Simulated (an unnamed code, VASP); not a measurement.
# Two plane-wave programs on Ga3SbAs2

File INCAR:

```
PREC     = Accurate       # precision mode
ENCUT    = 600            # plane-wave cutoff, eV
EDIFF    = 1E-6           # SCF threshold, eV
ISMEAR   = 0              # smearing method
SIGMA    = 0.1            # smearing width, eV
LREAL    = False          # projectors in reciprocal space
LASPH    = True           # aspherical terms in the spheres
NELM     = 80             # most SCF steps
ALGO     = Normal         # electronic algorithm
ISIF     = 3              # what is computed and relaxed
LWAVE    = False          # write WAVECAR
LCHARG   = False          # write CHGCAR
GGA      = PE             # functional
IBRION   = 2              # ionic algorithm
NSW      = 90             # ionic steps
EDIFFG   = -0.04          # ionic threshold
```

KPOINTS

```
regular mesh
0
Gamma
  6 6 6
```

The input POSCAR:

```
Ga3SbAs2
1.0
   -1.9887365900      1.9887365900      8.4374947600
    1.9887365900     -1.9887365900      8.4374947600
    1.9887365900      1.9887365900     -8.4374947600
Ga Sb As
3 1 2
Direct
    0.8333333300      0.8333333300      0.0000000000
    0.5000000000      0.5000000000      0.0000000000
    0.1666666700      0.1666666700      0.0000000000
    0.7500000000      0.2500000000      0.5000000000
    0.4166666700      0.9166666700      0.5000000000
    0.0833333300      0.5833333300      0.5000000000
```

Input for the unnamed code:

```yaml
crystal:
  lattice:
    - [-1.98873659, 1.98873659, 8.43749476]
    - [1.98873659, -1.98873659, 8.43749476]
    - [1.98873659, 1.98873659, -8.43749476]
  atoms:
    - { symbol: Ga, position: [0.83333333, 0.83333333, 0.0] }
    - { symbol: Ga, position: [0.5, 0.5, 0.0] }
    - { symbol: Ga, position: [0.16666667, 0.16666667, 0.0] }
    - { symbol: Sb, position: [0.75, 0.25, 0.5] }
    - { symbol: As, position: [0.41666667, 0.91666667, 0.5] }
    - { symbol: As, position: [0.08333333, 0.58333333, 0.5] }
basis:
  ecutwfc: 420
kpoints:
  mp_grid: { grid: [6, 6, 6] }
hamiltonian:
  xc: pbe
scf:
  occupations: { method: gaussian, width: 0.1 }
  lower_state_search: "off"
output:
  forces: true
  stress: true
  eigenvalues: true
relax:
  adjacent_minimum: "off"
  f_tol: 0.04
  max_steps: 70
  cell: { stress_tol: 0.4 }
```

Alike in both runs: task relaxation of cell and atoms; functional PBE; k mesh 6 × 6 × 6; occupations gaussian, width 0.1 eV; no spin polarisation.

|  | VASP | unnamed code |
| --- | --- | --- |
| version | VASP 6.6.1 | unnamed code |
| potentials or method | VASP PAW PBE potentials, release 64 (Ga_d, Sb, As), cutoff 600 eV | scalar-relativistic, plane waves, PAW |
| valence electrons in the cell | 54 | 84 |

|  | VASP | unnamed code | unnamed code less VASP |
| --- | --- | --- | --- |
| gap on the k mesh at the Fermi level, each at its own relaxed structure (eV) | none | none | - |
| relaxed volume (Å³/atom) | 25.89 | 25.88 | -0.010 |
| relaxed cell length with the largest relative difference (Å) | 9.332 | 9.318 | -0.0136 |

A gap of «none» marks a metal or a gap that the smearing closes. VASP's potentials hold 54 valence electrons a cell and the unnamed code's 84, so a difference there can come from the potentials and not from the codes.

The k mesh is coarse, so the values compare programs but aren't converged. Neither program's run includes spin-orbit coupling. Noted on VASP's run: the volume moved by over 15 %.

Run times:

- unnamed code: 47 s of wall time on 1 thread of an Intel Xeon 6975P-C (Granite Rapids), started by `dft run input.yaml --threads 1 --pin off --max-ram 2560MiB --backend cpu --events-out ev --progress --plain --runs-dir out`.

Each time is that of a single run on a host shared with other jobs, which can slow it. The unnamed code's time covers its whole relaxation, of 4 steps. The unnamed code was a development build.
